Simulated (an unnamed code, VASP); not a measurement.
Two plane-wave programs on InGaAs

```
In As Ga
1.0
     4.33535    0.00000    0.00000
    -2.16768    3.75453    0.00000
     0.00000    0.00000   17.66953
In As Ga
1 1 1
Direct
  0.33333 0.66667 0.26427
  0.66667 0.33333 0.22638
  0.66667 0.33333 0.42217
```

Alike in both runs: task single point; functional PBE; dispersion D3(BJ); k mesh 6 × 6 × 1; occupations gaussian, width 0.05 eV; collinear spin.

|  | VASP | unnamed code |
| --- | --- | --- |
| version | VASP 6.6.1 | unnamed code |
| potentials or method | VASP PAW PBE potentials, release 64 (In_d, As, Ga_d), cutoff 400 eV | scalar-relativistic, plane waves, PAW |
| valence electrons in the cell | 31 | 41 |

```tsv
	VASP	unnamed code	unnamed code less VASP
gap on the k mesh at the Fermi level (eV)	none	none	-
rms of the force components (eV/Å)	0.326	0.326	+0.0002
net moment per atom (μB)	0.00	0.00	0.000
```

Atom by atom the forces differ by 0.001 eV/Å (rms over components). A gap of «none» marks a metal or a gap that the smearing closes. VASP's potentials hold 31 valence electrons a cell and the unnamed code's 41, so a difference there can come from the potentials and not from the codes. The unnamed code's warnings: seeded moment not kept, stability check not made.

Time and hardware:

- unnamed code: 17 s of wall time on 1 thread of an Arm Neoverse V2, started by `dft run input.yaml --threads 1 --pin off --max-ram 3072MiB --backend cpu --events-out ev --progress --plain --runs-dir out`.

Each run was timed once on a host shared with other jobs, which can slow it. A run may also have computed things that aren't shown. The unnamed code was a development build.
